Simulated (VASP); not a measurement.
# MgI2 in VASP: notebook

Runs on MgI2. Level: PBEsol+D3(BJ). Tasks: single point.

Program: VASP 6.6.1. These are calculated values, not measurements. Logs are shortened: lines on timing, memory, paths and dates and some standing lists are left out, and cuts for length are marked.

## (1) The cell of the first run

The cell holds a sheet with vacuum, 3 atoms: a = 4.070 Å, b = 4.070 Å, c = 30.600 Å, α = 90.00°, β = 90.00°, γ = 120.00°.

## (2) Single point, PBEsol+D3(BJ)

File INCAR:

```
ALGO     = Normal         # electronic algorithm
DIPOL    = 0.5 0.5 0.284
EDIFF    = 1E-6           # SCF threshold, eV
ENCUT    = 520            # plane-wave cutoff, eV
GGA      = PS             # functional
GGA_COMPAT= F            
IDIPOL   = 3            
ISIF     = 2              # what is computed and relaxed
ISMEAR   = 0              # smearing method
IVDW     = 12             # dispersion correction
LASPH    = T              # aspherical terms in the spheres
LCHARG   = F              # write CHGCAR
LDIPOL   = T            
LREAL    = F              # projectors in reciprocal space
LWAVE    = F              # write WAVECAR
NBANDS   = 15             # bands
NELM     = 120            # most SCF steps
NELMDL   = -8           
PREC     = Accurate       # precision mode
SIGMA    = 0.03           # smearing width, eV
```

File KPOINTS:

```
k-points
0
Gamma
  12 12 1
```

File POSCAR:

```
MgI2
1.0
    4.0703504302      0.0000000000      0.0000000000
   -2.0351752151      3.5250268748      0.0000000000
    0.0000000000      0.0000000000     30.5999999982
I Mg
2 1
Direct
    0.3333333333      0.6666666667      0.2294190514
    0.6666666667      0.3333333333      0.3392083996
    0.0000000000      0.0000000000      0.2843137255
```

Potentials or basis: VASP PAW PBE potentials, release 64 (I, Mg).

On the command line:

```console
> cat potpaw_PBE.64/I/POTCAR potpaw_PBE.64/Mg/POTCAR > POTCAR
> mpirun -np 1 vasp_std > vasp.out
```

OUTCAR:

```text
EDIFF = 1E-6
   ENCUT = 520
   GGA = PS
   ISIF = 2
   ISMEAR = 0
   IVDW = 12
   LASPH = T
   LREAL = F
   NELM = 120
   NELMDL = -8
   PREC = Accurate
 IVDW          = 12

 ion  position               nearest neighbor table
   1  0.333  0.667  0.229-   3 2.89   3 2.89   3 2.89
   2  0.667  0.333  0.339-   3 2.89   3 2.89   3 2.89
   3  0.000  0.000  0.284-   1 2.89   2 2.89   1 2.89   2 2.89   2 2.89   1 2.89

  LATTYP: Found a hexagonal cell.
 ALAT       =     4.0703504302
 C/A-ratio  =     7.5177802312

  Lattice vectors:

 A1 = (   4.0703504302,   0.0000000000,   0.0000000000)
 A2 = (  -2.0351752151,   3.5250268748,   0.0000000000)
 A3 = (   0.0000000000,   0.0000000000,  30.5999999982)

Analysis of symmetry for initial positions (statically):
=====================================================================
 Subroutine PRICEL returns:
 Original cell was already a primitive cell.

 Routine SETGRP: Setting up the symmetry group for a
 hexagonal supercell.

 Subroutine GETGRP returns: Found 12 space group operations
 (whereof  6 operations were pure point group operations)
 out of a pool of 24 trial point group operations.

The static configuration has the point symmetry C_3v.
 The point group associated with its full space group is D_3d.

Analysis of symmetry for dynamics (positions and initial velocities):
=====================================================================
 Subroutine PRICEL returns:
 Original cell was already a primitive cell.

 Routine SETGRP: Setting up the symmetry group for a
 hexagonal supercell.

 Subroutine GETGRP returns: Found 12 space group operations
 (whereof  6 operations were pure point group operations)
 out of a pool of 24 trial point group operations.

The dynamic configuration has the point symmetry C_3v.
 The point group associated with its full space group is D_3d.

 Subroutine INISYM returns: Found 12 space group operations
 (whereof  6 operations are pure point group operations),
 and found     1 'primitive' translations

----------------------------------------------------------------------------------------

                                     Primitive cell

  volume of cell :     439.0517

  direct lattice vectors                    reciprocal lattice vectors
     4.070350430  0.000000000  0.000000000     0.245679093  0.141842890  0.000000000
    -2.035175215  3.525026875  0.000000000     0.000000000  0.283685780  0.000000000
     0.000000000  0.000000000 30.599999998     0.000000000  0.000000000  0.032679739

  length of vectors
     4.070350430  4.070350430 30.599999998     0.283685780  0.283685780  0.032679739

  position of ions in fractional coordinates (direct lattice)
     0.333333333  0.666666667  0.229419051
     0.666666667  0.333333333  0.339208400
     0.000000000  0.000000000  0.284313725

  ion indices of the primitive-cell ions
   primitive index   ion index
                 1           1
                 2           2
                 3           3

----------------------------------------------------------------------------------------

 KPOINTS: k-points

Automatic generation of k-mesh.
 Grid dimensions read from file:
 generate k-points for:   12   12    1

 Generating k-lattice:

  Cartesian coordinates                     Fractional coordinates (reciprocal lattice)
     0.020473258  0.011820241  0.000000000     0.083333333  0.000000000  0.000000000
     0.000000000  0.023640482  0.000000000     0.000000000  0.083333333  0.000000000
     0.000000000  0.000000000  0.032679739     0.000000000  0.000000000  1.000000000

  Length of vectors
     0.023640482  0.023640482  0.032679739

  Shift w.r.t. Gamma in fractional coordinates (k-lattice)
     0.000000000  0.000000000  0.000000000

 Subroutine IBZKPT returns following result:
 ===========================================

 Found     19 irreducible k-points:

 Following reciprocal coordinates:
            Coordinates               Weight
  0.000000  0.000000  0.000000      1.000000
  0.083333 -0.000000  0.000000      6.000000
  0.166667  0.000000  0.000000      6.000000
  0.250000 -0.000000  0.000000      6.000000
  0.333333 -0.000000  0.000000      6.000000
  0.416667 -0.000000  0.000000      6.000000
[... 11 lines left out ...]
  0.333333  0.250000  0.000000     12.000000
  0.333333  0.333333  0.000000      2.000000
   k-points           NKPTS =     19   k-points in BZ     NKDIM =     19   number of bands    NBANDS=     15
   number of dos      NEDOS =    301   number of ions     NIONS =      3
   total plane-waves  NPLWV = 216000
   dimension x,y,z NGX =    30 NGY =   30 NGZ =  240
   dimension x,y,z NGXF=    60 NGYF=   60 NGZF=  480
   ions per type =               2   1
   NGX,Y,Z   is equivalent  to a cutoff of  12.25, 12.25, 13.04 a.u.
   NGXF,Y,Z  is equivalent  to a cutoff of  24.51, 24.51, 26.08 a.u.
 SYSTEM =  unknown system
   PREC   = accura    normal or accurate (medium, high low for compatibility)
   ISTART =      0    job   : 0-new  1-cont  2-samecut
   ICHARG =      2    charge: 1-file 2-atom 10-const
   ISPIN  =      1    spin polarized calculation?
   LNONCOLLINEAR =      F non collinear calculations
   LSORBIT =      F    spin-orbit coupling
   LASPH  =      T    aspherical Exc in radial PAW
   ENCUT  =  520.0 eV  38.22 Ry    6.18 a.u.   7.57  7.57 56.90*2*pi/ulx,y,z
   NELM   =    120;   NELMIN=  2; NELMDL= -8     # of ELM steps
   EDIFF  = 0.1E-05   stopping-criterion for ELM
   LREAL  =      F    real-space projection
   EDIFFG = 0.1E-04   stopping-criterion for IOM
   NSW    =      0    number of steps for IOM
   IBRION =     -1    ionic relax: 0-MD 1-quasi-New 2-CG
   NFREE  =      0    steps in history (QN), initial steepest desc. (CG)
   ISIF   =      2    stress and relaxation
   ISYM   =      2    0-nonsym 1-usesym 2-fastsym
   POTIM  = 0.5000    time-step for ionic-motion
   TEBEG  =    0.0;   TEEND  =   0.0 temperature during run
   PSTRESS=    0.0 pullay stress
   NELECT =      16.0000    total number of electrons
   NUPDOWN=      -1.0000    fix difference up-down
   EMIN   =  10.00;   EMAX   =-10.00  energy-range for DOS
   EFERMI =   0.00;   METHOD = LEGACY
   ISMEAR =     0;   SIGMA  =   0.03  broadening in eV -4-tet -1-fermi 0-gaus
   EFERMI_NEDOS =   21; number of points for ismear=-14 and -15
   IALGO  =     38    algorithm
   IMIX   =      4    mixing-type and parameters
     AMIX     =   0.40;   BMIX     =  1.00
     AMIX_MAG =   1.60;   BMIX_MAG =  1.00
  volume/ion in A,a.u.               =     146.35       987.62
  Fermi-wavevector in a.u.,A,eV,Ry     =   0.542762  1.025672  4.008151  0.294591
  Thomas-Fermi vector in A             =   1.570937
   LORBIT       =      0    0 simple, 1 ext, 2 COOP (PROOUT), +10 PAW based schemes
   GGA     = PS    functional components
   LHFCALC =     F    Hartree Fock is set to
   AEXX    =    0.0000 exact exchange contribution
   IVDW    =    12    specifies the selected vdW correction
   LEPSILON=     F    determine dielectric tensor
   LRPA    =     F    only Hartree local field effects (RPA)
 non-spin polarized calculation
 Gauss-broadening in eV      SIGMA  =   0.03
  energy-cutoff  :      520.00
  volume of cell :      439.05
 maximum number of plane-waves:     11897
   NGX = 15   NGY = 15   NGZ =113

 dipolmoment           0.000000      0.000000     -0.000002 electrons x Angstroem

 number of electron      15.9999998 magnetization

 dipolmoment           0.000000      0.000000      0.000003 electrons x Angstroem

 Free energy of the ion-electron system (eV)
  ---------------------------------------------------
  ext. energy  EPLUGINS =         0.00000000
  ---------------------------------------------------
  free energy    TOTEN  =        -8.39347784 eV

  energy without entropy =       -8.39347784  energy(sigma->0) =       -8.39347784

 E-fermi :  -4.1436     XC(G=0):  -2.2103

 val. band max:       -4.2843022652   @ k =   0.0000   0.0000   0.0000
 cond. band min:      -0.7112491037   @ k =   0.5000  -0.0000   0.0000
 fundamental gap:      3.5730531615
 Fermi energy:        -4.1436205713

 k-point     1 :       0.0000    0.0000    0.0000
  band No.  band energies     occupation
      1     -16.4293      2.00000
      2     -15.8773      2.00000
      3      -7.5803      2.00000
      4      -5.1702      2.00000
      5      -4.5701      2.00000
      6      -4.5701      2.00000
      7      -4.2843      2.00000
      8      -4.2843      2.00000
      9      -0.1642      0.00000
     10       0.5660      0.00000
     11       1.6564      0.00000
     12       1.7011      0.00000
     13       2.0574      0.00000
     14       2.3489      0.00000
     15       2.4716      0.00000

 k-point     2 :       0.0833   -0.0000    0.0000
  band No.  band energies     occupation
      1     -16.3897      2.00000
      2     -15.8510      2.00000
      3      -7.5419      2.00000
      4      -5.2160      2.00000
      5      -4.8411      2.00000
      6      -4.6674      2.00000
      7      -4.5607      2.00000
      8      -4.3062      2.00000
      9       0.1105      0.00000
     10       0.8899      0.00000
     11       1.6883      0.00000
     12       1.6995      0.00000
     13       2.0942      0.00000
     14       2.3773      0.00000
     15       2.4201      0.00000
[... 275 lines left out ...]
      3      -7.7300      2.00000
      4      -7.1088      2.00000
      5      -6.7276      2.00000
      6      -6.2123      2.00000
      7      -5.3685      2.00000
      8      -5.0975      2.00000
      9       0.0930      0.00000
     10       1.7936      0.00000
     11       2.1438      0.00000
     12       2.9571      0.00000
     13       3.4038      0.00000
     14       4.0811      0.00000
     15       4.1565      0.00000

 k-point    19 :       0.3333    0.3333    0.0000
  band No.  band energies     occupation
      1     -15.5188      2.00000
      2     -15.5188      2.00000
      3      -7.6402      2.00000
      4      -6.9701      2.00000
      5      -6.9701      2.00000
      6      -6.4735      2.00000
      7      -5.2309      2.00000
      8      -5.2309      2.00000
      9       0.0956      0.00000
     10       1.9669      0.00000
     11       1.9669      0.00000
     12       3.6893      0.00000
     13       3.8080      0.00000
     14       4.1360      0.00000
     15       4.1360      0.00000

------------------------ aborting loop because EDIFF is reached ----------------------------------------

 vacuum level on the upper side and lower side of the slab       (xc-potential included)        -0.006        -0.006

 Edisp (eV)   -0.59890

 E8    (eV) :    -0.4130

  FORCE on cell =-STRESS in cart. coord.  units (eV):
  Direction    XX          YY          ZZ          XY          YZ          ZX
  --------------------------------------------------------------------------------------
  -------------------------------------------------------------------------------------
  Total      -0.00748    -0.00748    -0.01145    -0.00000     0.00000     0.00000
  in kB      -0.02730    -0.02730    -0.04177    -0.00000     0.00000     0.00000
  external pressure =       -0.03 kB  Pullay stress =        0.00 kB

 VOLUME and BASIS-vectors are now :
 -----------------------------------------------------------------------------
  energy-cutoff  :      520.00
  volume of cell :      439.05
      direct lattice vectors                 reciprocal lattice vectors
     4.070350430  0.000000000  0.000000000     0.245679093  0.141842890  0.000000000
    -2.035175215  3.525026875  0.000000000     0.000000000  0.283685780  0.000000000
     0.000000000  0.000000000 30.599999998     0.000000000  0.000000000  0.032679739

 POSITION                                       TOTAL-FORCE (eV/Angst)
 -----------------------------------------------------------------------------------
     -0.00000      2.35002      7.02022         0.000000      0.000000      0.002441
      2.03518      1.17501     10.37978        -0.000000     -0.000000     -0.002441
      0.00000      0.00000      8.70000        -0.000000      0.000000      0.000000
 -----------------------------------------------------------------------------------
    total drift:                               -0.000000      0.000000      0.000021

  FREE ENERGIE OF THE ION-ELECTRON SYSTEM (eV)
  ---------------------------------------------------
  free  energy   TOTEN  =        -8.9923769752 eV

  energy  without entropy=       -8.9923769752  energy(sigma->0) =       -8.99237698

 vacuum level on the upper side and lower side of the slab         1.977         1.977
```

Run time: 4.2 min. Hardware: 1 thread of Intel Xeon 8481C, shared host; peak memory 0.58 GiB.

Results:

| Property | Result |
| --- | --- |
| Free energy | -8.9924 eV |
| Band gap on the k mesh | 3.57 eV (least direct gap 4.11 eV) |
| Dispersion energy per atom | -0.200 eV |

Forces in eV/Å, atoms in the order of the input:
```
I    0.000  0.000  0.002
I    0.000  0.000 -0.002
Mg   0.000  0.000  0.000
```

Levels at points of the mesh, in eV from the valence-band top:
| k point | band 5 | band 6 | band 7 | band 8 | band 9 | band 10 | band 11 | band 12 |
| --- | --- | --- | --- | --- | --- | --- | --- | --- |
| (0.00, 0.00, 0.00) | -0.29 | -0.29 | 0.00 | 0.00 | 4.12 | 4.85 | 5.94 | 5.99 |
| (0.50, 0.00, 0.00) | -1.59 | -1.25 | -0.89 | -0.54 | 3.57 | 5.31 | 5.38 | 6.38 |

Caveat: the PAW data sets were made with another functional, which shifts forces and pressure a little; spin-orbit coupling is left out, which moves the levels of the heavy elements.

(Continued in part 2 of 2.)
